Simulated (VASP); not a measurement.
# Y2Si2F (P4/mmm) in VASP: a series of runs, part 2 of 2

VASP 6.6.1. Earlier steps stand in the parts before.

## Step 4: Relaxation of cell and atoms, PBE

This run uses another cell than the first one, of 20.92 Å³/atom.

The input, INCAR:

```
SYSTEM = Y2Si2F
PREC = Accurate
ENCUT = 600
EDIFF = 1E-6
ISMEAR = 0
SIGMA = 0.1
LREAL = .FALSE.
LASPH = .TRUE.
NELM = 100
ALGO = Normal
ISIF = 3
LWAVE = .FALSE.
LCHARG = .FALSE.
GGA = PE
IBRION = 2
NSW = 90
EDIFFG = -0.04
```

The input, KPOINTS:

```
regular mesh
0
G
  6 6 2
  0 0 0
```

The input, POSCAR:

```
Y2Si2F
1.0
    3.6719547451      0.0000000000      0.0000000000
    0.0000000000      3.6719547451      0.0000000000
    0.0000000000      0.0000000000      7.7577572827
Y Si F
2 2 1
Direct
    0.5000000000      0.5000000000      0.2261879690
    0.5000000000      0.5000000000      0.7738120310
    0.0000000000      0.5000000000      0.5000000000
    0.5000000000      0.0000000000      0.5000000000
    0.0000000000      0.0000000000      0.0000000000
```

The run is started by

```bash
> cat potpaw_PBE.64/Y_sv/POTCAR potpaw_PBE.64/Si/POTCAR potpaw_PBE.64/F/POTCAR > POTCAR
> mpirun -np 1 vasp_std > vasp.out
```

Run time: 2.9 min. Hardware: 1 thread of AMD EPYC 7R13 (Zen 3), shared host; peak memory 0.24 GiB.

Results (log left out):

```
Free energy                           : -30.0923 eV
Relaxed volume                        : 20.95 Å³/atom
Relaxed cell                          : a = 3.649 Å, b = 3.649 Å, c = 7.865 Å, α = 90.00°, β = 90.00°, γ = 90.00°
Space group after relaxing (to 0.1 Å) : P4/mmm (No. 123)
Energy gained by relaxing             : 1.9 meV/atom
Ionic steps                           : 6
Pressure after relaxing               : 0.0 GPa
Largest force after relaxing          : 0.015 eV/Å
Band gap on the k mesh                : zero (an odd number of electrons rules out a gap without spin polarisation)
```

Forces in eV/Å, atoms in the order of the input:
```
Y    0.000  0.000  0.015
Y    0.000  0.000 -0.015
Si   0.000  0.000  0.000
Si   0.000  0.000  0.000
F    0.000  0.000  0.000
```

Step by step:
| step | energy change (eV) | largest force (eV/Å) | pressure (GPa) | volume (Å³) |
| --- | --- | --- | --- | --- |
| 1 | 0.0000 | 0.1258 | -0.24 | 104.60 |
| 2 | -0.0065 | 0.0842 | 0.09 | 104.12 |
| 3 | -0.0080 | 0.0517 | 0.35 | 103.76 |
| 4 | -0.0091 | 0.0737 | -0.01 | 104.44 |
| 5 | -0.0091 | 0.0776 | -0.07 | 104.56 |
| 6 | -0.0097 | 0.0146 | -0.01 | 104.73 |

Final structure:
```xyz
5
Lattice="3.6489 0.0000 0.0000 0.0000 3.6489 0.0000 0.0000 0.0000 7.8655" Properties=species:S:1:pos:R:3 pbc="T T T"
Y     1.8245    1.8245    1.8015
Y     1.8245    1.8245    6.0640
Si    3.6489    1.8245    3.9327
Si    1.8245    0.0000    3.9327
F     3.6489    0.0000    0.0000
```

Levels at points of the mesh, in eV from the Fermi level:
```csv
k point,band 16,band 17,band 18,band 19,band 20,band 21
"(0.00, 0.00, 0.00)",-2.37,-2.37,-1.80,-0.98,-0.71,1.37
"(0.50, 0.00, 0.00)",-2.29,-0.90,-0.76,0.25,0.50,1.28
"(0.50, 0.50, 0.00)",-5.14,-1.44,-1.44,-0.22,1.03,1.62
"(0.00, 0.00, 0.50)",-2.36,-2.36,-1.15,-0.99,-0.18,0.74
"(0.50, 0.00, 0.50)",-2.20,-0.88,-0.66,0.21,0.60,0.81
"(0.50, 0.50, 0.50)",-4.93,-1.50,-1.50,-0.76,0.23,1.72
```

Caveat: the k points lie up to 0.40 Å⁻¹ apart in the final cell, too coarse for converged energies and pressures of a metal; an odd number of electrons without spin polarisation forces a metal; a magnetic or distorted state may lie lower.

## Step 5: Single point, PBE, collinear spin

This run uses another cell than the first one, of 21.07 Å³/atom.

The input, INCAR:

```
SYSTEM = Y2Si2F
  PREC = Accurate
  ENCUT = 520
  EDIFF = 1E-6
  ISMEAR = 0
  SIGMA = 0.1
  LREAL = .FALSE.
  LASPH = .TRUE.
  NELM = 150
  ALGO = Normal
  ISIF = 2
  LWAVE = .FALSE.
  LCHARG = .FALSE.
  ISPIN = 2
  MAGMOM = 0 0 0 0 1
  LORBIT = 11
  LMAXMIX = 4
  GGA = PE
  NBANDS = 30
```

KPOINTS is that of step 4.

The input, POSCAR:

```
Y2Si2F
1.0
    3.6585656058      0.0000000000      0.0000000000
    0.0000000000      3.6585656058      0.0000000000
    0.0000000000      0.0000000000      7.8688746676
Y Si F
2 2 1
Direct
    0.5000000000      0.5000000000      0.2297491804
    0.5000000000      0.5000000000      0.7702508196
    0.0000000000      0.5000000000      0.5000000000
    0.5000000000      0.0000000000      0.5000000000
    0.0000000000      0.0000000000      0.0000000000
```

The run is started by

```bash
> cat potpaw_PBE.64/Y_sv/POTCAR potpaw_PBE.64/Si/POTCAR potpaw_PBE.64/F/POTCAR > POTCAR
> mpirun -np 1 vasp_std > vasp.out
```

Run time: 2.1 min. Hardware: 1 thread of AMD EPYC 7R13 (Zen 3), shared host; peak memory 0.28 GiB.

The run converged. Its results:

```
Free energy                                           : -30.0905 eV
Pressure                                              : -0.2 GPa
Largest force                                         : 0.013 eV/Å
Net moment                                            : 0.00 μB per cell
Valence electrons inside the program's atomic spheres : Y 9.58; Si 1.68; F 6.00
```

Forces in eV/Å, atoms in the order of the input:
```
Y    0.000  0.000 -0.013
Y    0.000  0.000  0.013
Si   0.000  0.000  0.000
Si   0.000  0.000  0.000
F    0.000  0.000  0.000
```

Stress tensor (GPa, compression positive):
```
-0.30  0.00  0.00
 0.00 -0.30  0.00
 0.00  0.00 -0.06
```

Levels at points of the mesh, in eV from the Fermi level:
Spin up:
| k point | band 16 | band 17 | band 18 | band 19 | band 20 | band 21 |
| --- | --- | --- | --- | --- | --- | --- |
| (0.00, 0.00, 0.00) | -2.38 | -2.38 | -1.78 | -0.98 | -0.70 | 1.41 |
| (0.50, 0.00, 0.00) | -2.29 | -0.90 | -0.77 | 0.23 | 0.51 | 1.28 |
| (0.50, 0.50, 0.00) | -5.11 | -1.43 | -1.43 | -0.20 | 1.06 | 1.63 |
| (0.00, 0.00, 0.50) | -2.36 | -2.36 | -1.15 | -0.98 | -0.17 | 0.78 |
| (0.50, 0.00, 0.50) | -2.20 | -0.88 | -0.68 | 0.20 | 0.62 | 0.81 |
| (0.50, 0.50, 0.50) | -4.90 | -1.48 | -1.48 | -0.74 | 0.25 | 1.74 |
Spin down:
```
           k point  band 15  band 16  band 17  band 18  band 19  band 20  band 21  band 22
(0.00, 0.00, 0.00)    -2.73    -2.38    -2.38    -1.78    -0.98    -0.70     1.41     2.05
(0.50, 0.00, 0.00)    -2.41    -2.29    -0.90    -0.77     0.23     0.51     1.28     1.85
(0.50, 0.50, 0.00)    -5.59    -5.11    -1.43    -1.43    -0.20     1.06     1.63     2.35
(0.00, 0.00, 0.50)    -2.68    -2.36    -2.36    -1.15    -0.98    -0.17     0.78     1.95
(0.50, 0.00, 0.50)    -2.49    -2.20    -0.88    -0.68     0.20     0.62     0.81     2.01
(0.50, 0.50, 0.50)    -5.47    -4.90    -1.48    -1.48    -0.74     0.25     1.74     2.84
```

Caveat: the k points lie up to 0.40 Å⁻¹ apart.

## Step 6: The runs side by side

| task | spin | cell | k mesh | cutoff (eV) | gap on the mesh (eV) | pressure (GPa) | relaxed volume (Å³/atom) | largest force (eV/Å) |
| --- | --- | --- | --- | --- | --- | --- | --- | --- |
| relaxation of cell and atoms | off | relaxed from a = 4.166, b = 4.166, c = 5.651 Å, 5 atoms, atomic positions A | 4 × 4 × 4 | 600 | none | 0.2 | 20.50 | 0.04 |
| single point | off | a = 3.652, b = 3.652, c = 7.849 Å, 5 atoms, atomic positions B | 10 × 10 × 6 | 520 | none | -0.1 | - | - |
| relaxation of cell and atoms | off | relaxed from a = 3.672, b = 3.672, c = 7.758 Å, 5 atoms, atomic positions C | 6 × 6 × 2 | 600 | none | 0.0 | 20.95 | 0.01 |
| single point | collinear | a = 3.659, b = 3.659, c = 7.869 Å, 5 atoms, atomic positions D | 6 × 6 × 2 | 520 | none | -0.2 | - | 0.01 |

Alike in all rows: level PBE; potentials or basis VASP PAW PBE potentials, release 64 (Y_sv, Si, F); smearing gaussian 0.1 eV.

Caveats: some runs use coarse meshes; an odd number of electrons without spin polarisation forces a metal (at least some runs); a magnetic or distorted state may lie lower (at least some runs); a cell axis changed by over 15 % at a fixed basis, so the end point is rough (at least some runs).

Absolute energies hang on the potentials; compare differences alone.
